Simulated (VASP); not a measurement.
Here is a VASP 6.6.1 calculation.

The input INCAR:

```
SYSTEM = BeS
ALGO     = Normal         ! electronic algorithm
EDIFF    = 1E-6           ! SCF threshold, eV
ENCUT    = 600            ! plane-wave cutoff, eV
GGA      = PS             ! functional
GGA_COMPAT= .False.      
ISIF     = 2              ! what is computed and relaxed
ISMEAR   = 0              ! smearing method
LASPH    = .True.         ! aspherical terms in the spheres
LCHARG   = .False.        ! write CHGCAR
LREAL    = .False.        ! projectors in reciprocal space
LWAVE    = .False.        ! write WAVECAR
NBANDS   = 11             ! bands
NELM     = 120            ! most SCF steps
PREC     = Accurate       ! precision mode
SIGMA    = 0.02           ! smearing width, eV
```

KPOINTS

```
k-points
0
Gamma
  9 9 9
  0 0 0
```

POSCAR

```
BeS
1.0
    3.3713973126      0.0000000000      0.0000000000
   -1.6856986563      2.9197157189      0.0000000000
    1.6856986563     -0.9732385730      2.8096136442
Be S
1 1
Direct
   -0.0008185596      0.0008185596      0.0024556787
    0.7508185596      0.2491814404      0.7475443213
```

Potentials or basis: VASP PAW PBE potentials, release 64 (Be, S).

Launch:

```sh
$ cat potpaw_PBE.64/Be/POTCAR potpaw_PBE.64/S/POTCAR > POTCAR
$ mpirun -np 1 vasp_std > vasp.out
```

(1) Estimate the pressure.

(2) What does it give for the largest force?

## Answers

(1) 2.6 GPa.

(2) 0.003 eV/Å.

Caveat: the PAW data sets were made with another functional, which shifts forces and pressure a little.

The PBEsol single point behind this (2 atoms in its input) needed 25 s on one MPI rank of Intel Xeon Platinum 8375C (Ice Lake). The host was shared, so the time is rough.
